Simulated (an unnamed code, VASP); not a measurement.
**PtPb in VASP and in the unnamed code**

Contents of INCAR:

```
SYSTEM = PtPb
  ALGO = Normal
  EDIFF = 1E-6
  ENCUT = 520
  ISIF = 2
  ISMEAR = -1
  LASPH = .TRUE.
  LCHARG = .FALSE.
  LREAL = .FALSE.
  LWAVE = .FALSE.
  NBANDS = 32
  NELM = 60
  PREC = Accurate
  SIGMA = 0.05
```

The input KPOINTS:

```
k-points
0
G
  10 10 7
  0 0 0
```

File POSCAR:

```
PtPb
1.0
    4.1925613952      0.0000000000      0.0000000000
   -2.0962806976      3.6308646751      0.0000000000
    0.0000000000      0.0000000000      5.3822612310
Pt Pb
2 2
Direct
    0.3333333333      0.6666666667      0.2500000000
    0.6666666667      0.3333333333      0.7500000000
    0.0000000000      0.0000000000      0.0000000000
    0.0000000000      0.0000000000      0.5000000000
```

Input for the unnamed code:

```yaml
crystal:
  lattice:
    - [4.1925613952, 0.0, 0.0]
    - [-2.0962806976, 3.6308646751, 0.0]
    - [0.0, 0.0, 5.382261231]
  atoms:
    - { symbol: Pt, position: [0.3333333333, 0.6666666667, 0.25] }
    - { symbol: Pt, position: [0.6666666667, 0.3333333333, 0.75] }
    - { symbol: Pb, position: [0.0, 0.0, 0.0] }
    - { symbol: Pb, position: [0.0, 0.0, 0.5] }
kpoints:
  mp_grid: { grid: [10, 10, 7] }
  band_path:
    path:
      - [0.0, 0.0, 0.0]
      - [0.5, 0.0, 0.0]
      - [0.3333333333, 0.3333333333, 0.0]
      - [0.0, 0.0, 0.0]
      - [0.0, 0.0, 0.5]
      - [0.5, 0.0, 0.5]
      - [0.3333333333, 0.3333333333, 0.5]
      - [0.0, 0.0, 0.5]
      - [0.5, 0.0, 0.5]
    npoints: 5
scf:
  occupations: { method: fermi_dirac, width: 0.05 }
hamiltonian:
  xc: lda
  pseudopotentials: { kind: all_electron, lapw: { basis_error: 0.0005 } }
output:
  forces: true
  stress: true
  eigenvalues: true
```

Change from the starting cell: volume scaled by 0.96.

Alike in both runs: task single point; functional LDA; k mesh 10 × 10 × 7; occupations fermi-dirac, width 0.05 eV; no spin polarisation.

|  | VASP | unnamed code |
| --- | --- | --- |
| version | VASP 6.6.1 | unnamed code |
| potentials or method | VASP PAW LDA potentials, release 64 (Pt, Pb_d), cutoff 520 eV | all-electron LAPW, scalar-relativistic |

VASP gave:

- pressure (GPa): 13.0
- traceless stress, the component that is largest in VASP (GPa): 19.36

Problem. What did the unnamed code give for the same quantities?

Solution. Pressure (GPa): 12.6; traceless stress, the component that is largest in VASP (GPa): 19.39.

LDA's correlation is that of Perdew and Zunger in VASP and of Perdew and Wang (1992) in the unnamed code. The unnamed code ran all-electron here, and VASP with PAW potentials.

Spin-orbit coupling is off throughout.

How long it took:

|  | VASP | unnamed code |
| --- | --- | --- |
| wall time | not given | 205 s |
| run on | 1 core | 1 thread |
| processor | Intel Xeon Platinum 8259CL (Skylake/Cascade Lake) | Arm Neoverse V1 |
| launch command | `mpirun -np 1 vasp_std > vasp.out` | `dft run input.yaml --threads 1 --pin off --max-ram 4096MiB --backend cpu --events-out ev --progress --plain --runs-dir out` |

Each time is that of a single run on a host shared with other jobs, which can slow it. A run may also have computed things that aren't shown. The unnamed code was a development build. These times show the scale of the cost.
